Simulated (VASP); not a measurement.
# Al2Cu (Fm-3m) in VASP: further runs

The runs below take Al2Cu through elastic constants, vibrations by perturbation theory, with LDA.

All numbers are computed with VASP 6.6.1; they aren't measurements. Logs are shortened: lines on timing, memory, paths and dates and some standing lists are left out, and cuts for length are marked.

### 1 The cell of the first run

The structure is cubic, space group Fm-3m (No. 225). The conventional cell has a = 5.554 Å, b = 5.554 Å, c = 5.554 Å, α = 90.00°, β = 90.00°, γ = 90.00°. Al (site symmetry -43m) has 4 Cu at 2.40 Å and 6 Al at 2.78 Å within 3.2 Å. Cu (site symmetry m-3m) has 8 Al at 2.40 Å within 3.2 Å.

### 2 Elastic constants, LDA

INCAR

```
PREC = Accurate
ENCUT = 600
EDIFF = 1E-8
ISMEAR = -1
SIGMA = 0.15
LREAL = False
LASPH = True
NELM = 100
ALGO = Normal
ISIF = 3
LWAVE = False
LCHARG = False
GGA = CA
NBANDS = 16
IBRION = 6
NFREE = 2
POTIM = 0.015
NSW = 1
```

KPOINTS

```
Automatic mesh
0
Gamma
  16 16 16
```

POSCAR

```
Al2Cu
1.0
   -1.9635277706      1.9635277706      2.7768476033
    1.9635277706     -1.9635277706      2.7768476033
    1.9635277706      1.9635277706     -2.7768476033
Al Cu
2 1
Direct
    0.7500000000      0.2500000000      0.5000000000
    0.2500000000      0.7500000000      0.5000000000
    0.5000000000      0.5000000000      0.0000000000
```

Potentials or basis: VASP PAW LDA potentials, release 64 (Al, Cu).

Command:

```console
> cat potpaw_LDA.64/Al/POTCAR potpaw_LDA.64/Cu/POTCAR > POTCAR
> mpirun -np 1 vasp_std > vasp.out
```

OUTCAR:

```text
PREC = Accurate
   ENCUT = 600
   EDIFF = 1E-8
   ISMEAR = -1
   LREAL = False
   LASPH = True
   NELM = 100
   ISIF = 3
   GGA = CA
   IBRION = 6
   NFREE = 2
   POTIM = 0.015
   NSW = 1

 ion  position               nearest neighbor table
   1  0.750  0.250  0.500-   3 2.40   3 2.40   3 2.40   3 2.40   2 2.78   2 2.78   2 2.78   2 2.78
                             2 2.78   2 2.78
   2  0.250  0.750  0.500-   3 2.40   3 2.40   3 2.40   3 2.40   1 2.78   1 2.78   1 2.78   1 2.78
                             1 2.78   1 2.78
   3  0.500  0.500  0.000-   1 2.40   2 2.40   1 2.40   2 2.40   2 2.40   1 2.40   2 2.40   1 2.40

  LATTYP: Found a face centered cubic cell.
 ALAT       =     5.5536952066

  Lattice vectors:

 A1 = (   1.9635277706,  -1.9635277706,  -2.7768476033)
 A2 = (   1.9635277706,   1.9635277706,  -2.7768476033)
 A3 = (   3.9270555412,   0.0000000000,   0.0000000000)

Analysis of symmetry for initial positions (statically):
=====================================================================
 Subroutine PRICEL returns:
 Original cell was already a primitive cell.

 Routine SETGRP: Setting up the symmetry group for a
 face centered cubic supercell.

 Subroutine GETGRP returns: Found 48 space group operations
 (whereof 48 operations were pure point group operations)
 out of a pool of 48 trial point group operations.

The static configuration has the point symmetry O_h .

Analysis of symmetry for dynamics (positions and initial velocities):
=====================================================================
 Subroutine PRICEL returns:
 Original cell was already a primitive cell.

 Routine SETGRP: Setting up the symmetry group for a
 face centered cubic supercell.

 Subroutine GETGRP returns: Found 48 space group operations
 (whereof 48 operations were pure point group operations)
 out of a pool of 48 trial point group operations.

[... 356 lines left out ...]
      1      -2.9170      2.00000
      2       2.8857      2.00000
      3       2.8859      2.00000
      4       2.8859      2.00000
      5       3.5049      2.00000
      6       3.5050      2.00000
[... 433 lines left out ...]
      3       2.8979      2.00000
      4       2.8981      2.00000
      5       3.4907      2.00000
      6       3.5121      2.00000
[... 8 lines left out ...]
     15      15.4950      0.00000
     16      15.4956      0.00000

 [... further k-points ...]
[... 5 lines left out ...]
  --------------------------------------------------------------------------------------
  -------------------------------------------------------------------------------------
  Total        2.2452411      2.2387394      2.2437440      0.0000000      0.0000000      0.0000000
  in kB       84.0015742     83.7583283     83.9455630      0.0000000      0.0000000      0.0000000
  external PRESSURE =      83.9018218 kB  Pullay stress =       0.0000000 kB
[... 18 lines left out ...]
  FREE ENERGIE OF THE ION-ELECTRON SYSTEM (eV)
  ---------------------------------------------------
  free  energy   TOTEN  =       -13.6609369964 eV

  energy  without entropy=      -13.6025769680  energy(sigma->0) =      -13.63175698

 INTERNAL STRAIN TENSORS FROM STRAINED CELLS
 ============================================

 INTERNAL STRAIN TENSOR FOR ION    1 for displacements in x,y,z  (eV/Angst):
          X           Y           Z          XY          YZ          ZX
  --------------------------------------------------------------------------------
  x     0.00000     0.00000    -0.00000    -0.00000    -0.00000    -6.74297
  y    -0.00000     0.00000     0.00000     0.00000     6.74359     0.00000
  z    -6.75962     6.75928    -0.00000    -0.00002     0.00004     0.00027

 INTERNAL STRAIN TENSORS FROM DISPLACED ATOMS
 ============================================

 INTERNAL STRAIN TENSOR FOR ION    1 for displacements in x,y,z  (eV/Angst):
          X           Y           Z          XY          YZ          ZX
  --------------------------------------------------------------------------------
  x     0.00000    -0.00000     0.00000     0.00000     0.00000    -6.76525
  y    -0.00000     0.00000     0.00000     0.00000     6.76525     0.00000
  z    -6.76525     6.76525    -0.00000     0.00000     0.00000     0.00000

 INTERNAL STRAIN TENSOR FOR ION    3 for displacements in x,y,z  (eV/Angst):
          X           Y           Z          XY          YZ          ZX
  --------------------------------------------------------------------------------
  x     0.00000     0.00000     0.00000     0.00000     0.00000     0.00000
  y     0.00000     0.00000     0.00000     0.00000     0.00000     0.00000
  z     0.00000     0.00000     0.00000     0.00000     0.00000     0.00000

 Eigenvectors and eigenvalues of the dynamical matrix
 ----------------------------------------------------

   1 f  =    9.916404 THz    62.306605 2PiTHz  330.775640 cm-1    41.010934 meV
             X         Y         Z           dx          dy          dz
     -0.000000  1.963528  1.388424     0.000006    0.000004   -0.707107
      1.963528 -0.000000  1.388424    -0.000006   -0.000004    0.707107
      0.000000  0.000000  2.776848    -0.000000    0.000000    0.000000
[... 43 lines left out ...]
   9 f/i=    0.010814 THz     0.067945 2PiTHz    0.360707 cm-1     0.044722 meV
             X         Y         Z           dx          dy          dz
     -0.000000  1.963528  1.388424     0.211176    0.429442   -0.000000
      1.963528 -0.000000  1.388424     0.211176    0.429442   -0.000000
      0.000000  0.000000  2.776848     0.324862    0.660631    0.000000

--------------------------------------------------------------------------------------------------------

 ELASTIC MODULI CONTR FROM IONIC RELAXATION (kBar)
 Direction    XX          YY          ZZ          XY          YZ          ZX
 --------------------------------------------------------------------------------
 XX        -315.4689    315.4689     -0.0000     -0.0000     -0.0000      0.0000
 YY         315.4689   -315.4689      0.0000      0.0000      0.0000     -0.0000
 ZZ          -0.0000      0.0000     -0.0000     -0.0000     -0.0000      0.0000
 XY          -0.0000      0.0000     -0.0000     -0.0000     -0.0000      0.0000
 YZ          -0.0000      0.0000     -0.0000     -0.0000   -315.4689      0.0000
 ZX           0.0000     -0.0000      0.0000      0.0000      0.0000   -315.4689
 --------------------------------------------------------------------------------

 TOTAL ELASTIC MODULI (kBar)
 Direction    XX          YY          ZZ          XY          YZ          ZX
 --------------------------------------------------------------------------------
 XX        2350.3058    814.1442    946.5697     -0.0000     -0.0000      0.0000
 YY         814.1442   2350.3058    946.5697      0.0000      0.0000     -0.0000
 ZZ         946.5697    946.5697   2217.8803     -0.0000     -0.0000      0.0000
 XY          -0.0000     -0.0000      0.0000    635.6553     -0.0000      0.0000
 YZ          -0.0000      0.0000      0.0000     -0.0000    768.0808      0.0000
 ZX           0.0000     -0.0000      0.0000     -0.0000      0.0000    768.0808
 --------------------------------------------------------------------------------
```

Run time: 73 min. Hardware: 1 thread of AMD EPYC 9R45 (Zen 5), shared host; peak memory 1.3 GiB.

Results:

- Voigt bulk modulus: 145 GPa
- Highest phonon frequency at Γ: 331 cm⁻¹

Phonon frequencies in cm⁻¹ (negative: imaginary):
```tsv
q point	frequencies
(0.000, 0.000, 0.000)	0 0 0 302 302 302 331 331 331
```

Elastic tensor in Voigt notation (GPa, in the Cartesian axes of the cell as first typed):
```
243  90 103   0   0   0
 90 243 103   0   0   0
103 103 230   0   0   0
  0   0   0  77   0   0
  0   0   0   0  77   0
  0   0   0   0   0  64
```

Clamped-ion elastic tensor (GPa):
```
275  58 103   0   0   0
 58 275 103   0   0   0
103 103 230   0   0   0
  0   0   0 108   0   0
  0   0   0   0 108   0
  0   0   0   0   0  64
```

Pressure term: the cell is under a pressure of 8.4 GPa, the mean of the first three numbers on the first "in kB" line of OUTCAR. That line isn't among those quoted here. With IBRION = 6, VASP's tables follow a convention in which the nine constants of the upper-left block (C11, C12, …, C33) lack the cell's pressure, while stability, moduli and sound speeds follow from the slopes of stress against strain, which include it. So 8.4 GPa was added to those nine, and the others, such as C44, are unchanged. That makes C11 243 GPa in place of 235, and the Voigt bulk modulus 145 GPa in place of 137. The table in the OUTCAR excerpt is as VASP printed it.

Caveat: the cell is under stress, which shifts elastic constants.

### 3 Vibrations by perturbation theory, LDA

This run uses another cell than the first one, of 14.82 Å³/atom.

INCAR

```
SYSTEM = Al2Cu
  ALGO = Normal
  EDIFF = 1E-8
  ENCUT = 520
  IBRION = 8
  ISIF = 2
  ISMEAR = -1
  LASPH = .TRUE.
  LCHARG = .TRUE.
  LREAL = .FALSE.
  LWAVE = .FALSE.
  NELM = 80
  NSW = 1
  PREC = Accurate
  SIGMA = 0.15
```

KPOINTS

```
k-points
0
G
  14 14 14
  0 0 0
```

POSCAR

```
Al2Cu
1.0
   -1.9880672432      1.9880672432      2.8115516582
    1.9880672432     -1.9880672432      2.8115516582
    1.9880672432      1.9880672432     -2.8115516582
Al Cu
2 1
Direct
    0.7500000000      0.2500000000      0.5000000000
    0.2500000000      0.7500000000      0.5000000000
    0.5000000000      0.5000000000      0.0000000000
```

Potentials or basis: VASP PAW LDA potentials, release 64 (Al, Cu).

Command:

```console
> cat potpaw_LDA.64/Al/POTCAR potpaw_LDA.64/Cu/POTCAR > POTCAR
> mpirun -np 1 vasp_std > vasp.out
```

OUTCAR:

```text
SYSTEM = Al2Cu
   EDIFF = 1E-8
   ENCUT = 520
   IBRION = 8
   ISIF = 2
   ISMEAR = -1
   LASPH = .TRUE.
   LREAL = .FALSE.
   NELM = 80
   NSW = 1
   PREC = Accurate

 ion  position               nearest neighbor table
   1  0.750  0.250  0.500-   3 2.43   3 2.43   3 2.43   3 2.43   2 2.81   2 2.81   2 2.81   2 2.81
                             2 2.81   2 2.81
   2  0.250  0.750  0.500-   3 2.43   3 2.43   3 2.43   3 2.43   1 2.81   1 2.81   1 2.81   1 2.81
                             1 2.81   1 2.81
   3  0.500  0.500  0.000-   1 2.43   2 2.43   1 2.43   2 2.43   2 2.43   1 2.43   2 2.43   1 2.43

  LATTYP: Found a face centered cubic cell.
 ALAT       =     5.6231033164

  Lattice vectors:

 A1 = (   1.9880672432,  -1.9880672432,  -2.8115516582)
 A2 = (   1.9880672432,   1.9880672432,  -2.8115516582)
 A3 = (   3.9761344864,   0.0000000000,   0.0000000000)

Analysis of symmetry for initial positions (statically):
=====================================================================
 Subroutine PRICEL returns:
 Original cell was already a primitive cell.

 Routine SETGRP: Setting up the symmetry group for a
 face centered cubic supercell.

 Subroutine GETGRP returns: Found 48 space group operations
 (whereof 48 operations were pure point group operations)
 out of a pool of 48 trial point group operations.

The static configuration has the point symmetry O_h .

Analysis of symmetry for dynamics (positions and initial velocities):
=====================================================================
 Subroutine PRICEL returns:
 Original cell was already a primitive cell.

 Routine SETGRP: Setting up the symmetry group for a
 face centered cubic supercell.

[... 555 lines left out ...]

  energy  without entropy=      -13.6606503050  energy(sigma->0) =      -13.69071493

[... ionic steps 2 to 9 ...]

--------------------------------------- Ionic step       10  -------------------------------------------

 Free energy of the ion-electron system (eV)
  ---------------------------------------------------
  ---------------------------------------------------
  free energy    TOTEN  =        -0.24308958 eV

  energy without entropy =       -0.24308958

------------------------ aborting loop because EDIFF is reached ----------------------------------------

 INTERNAL STRAIN TENSOR  FOR ION    3  DIRECTION 1   (eV/Angst):
 -----------------------------------------------------------------------------
     0.00168  0.00000  0.00000
     0.00000  0.00398  0.00000
     0.00000  0.00000  0.00185

 INTERNAL STRAIN TENSOR FOR ION    3 for displacements in x,y,z  (eV/Angst):
          X           Y           Z          XY          YZ          ZX
  --------------------------------------------------------------------------------
  x     0.00000     0.00000     0.00000     0.00000     0.00000     0.00000
  y     0.00000     0.00000     0.00000     0.00000     0.00000     0.00000
  z     0.00000     0.00000     0.00000     0.00000     0.00000     0.00000

 SECOND DERIVATIVES (NOT SYMMETRIZED)
 ------------------------------------
               1X          1Y          1Z          2X          2Y          2Z          3X          3Y          3Z
  1X    -6.895765    0.000000   -0.000000    2.571864    0.000000   -0.000000    4.323902    0.000000    0.000000
  1Y     0.000000   -6.895765   -0.000000    0.000000    2.571864   -0.000000    0.000000    4.323902   -0.000000
  1Z    -0.000000   -0.000000   -6.895765   -0.000000    0.000000    2.571864    0.000000    0.000000    4.323902
  2X     2.571864    0.000000   -0.000000   -6.895765    0.000000   -0.000000    4.323902    0.000000    0.000000
  2Y     0.000000    2.571864   -0.000000    0.000000   -6.895765   -0.000000    0.000000    4.323902   -0.000000
  2Z    -0.000000    0.000000    2.571864   -0.000000   -0.000000   -6.895765    0.000000    0.000000    4.323902
  3X     4.374537   -0.000000    0.000000    4.374537   -0.000000    0.000000   -8.749073    0.000000    0.000000
  3Y     0.000000    4.374537    0.000000    0.000000    4.374537    0.000000    0.000000   -8.749073    0.000000
  3Z    -0.000000   -0.000000    4.374537   -0.000000   -0.000000    4.374537   -0.000000    0.000000   -8.749073

 Eigenvectors and eigenvalues of the dynamical matrix
 ----------------------------------------------------

   1 f  =    9.260668 THz    58.186494 2PiTHz  308.902637 cm-1    38.299029 meV
             X         Y         Z           dx          dy          dz
     -0.000000  1.988067  1.405776     0.707107    0.000002   -0.000001
      1.988067 -0.000000  1.405776    -0.707107   -0.000002    0.000001
      0.000000  0.000000  2.811552    -0.000000    0.000000    0.000000
[... 43 lines left out ...]
   9 f/i=    0.024766 THz     0.155607 2PiTHz    0.826091 cm-1     0.102422 meV
             X         Y         Z           dx          dy          dz
     -0.000000  1.988067  1.405776    -0.390394    0.277567   -0.040071
      1.988067 -0.000000  1.405776    -0.390394    0.277567   -0.040071
      0.000000  0.000000  2.811552    -0.595647    0.423501   -0.061139

--------------------------------------------------------------------------------------------------------

 ELASTIC MODULI CONTR FROM IONIC RELAXATION (kBar)
 Direction    XX          YY          ZZ          XY          YZ          ZX
 --------------------------------------------------------------------------------
 XX        -241.0779    241.0779     -0.0000     -0.0000     -0.0000     -0.0000
 YY         241.0779   -241.0779      0.0000      0.0000      0.0000      0.0000
 ZZ          -0.0000      0.0000     -0.0000     -0.0000     -0.0000     -0.0000
 XY          -0.0000      0.0000     -0.0000     -0.0000      0.0000     -0.0000
 YZ          -0.0000      0.0000     -0.0000      0.0000   -241.0779     -0.0000
 ZX          -0.0000      0.0000     -0.0000     -0.0000     -0.0000   -241.0779
 --------------------------------------------------------------------------------
```

Run time: 20 min. Hardware: 1 thread of Intel Xeon 8259CL, shared host; peak memory 0.9 GiB.

What came out:

* Highest phonon frequency at Γ: 309 cm⁻¹

Phonon frequencies in cm⁻¹ (negative: imaginary):
```csv
q point,frequencies
"(0.000, 0.000, 0.000)",-1 -1 -1 285 285 285 309 309 309
```

Caveat: the cell stands under pressure or tension, which shifts response properties.
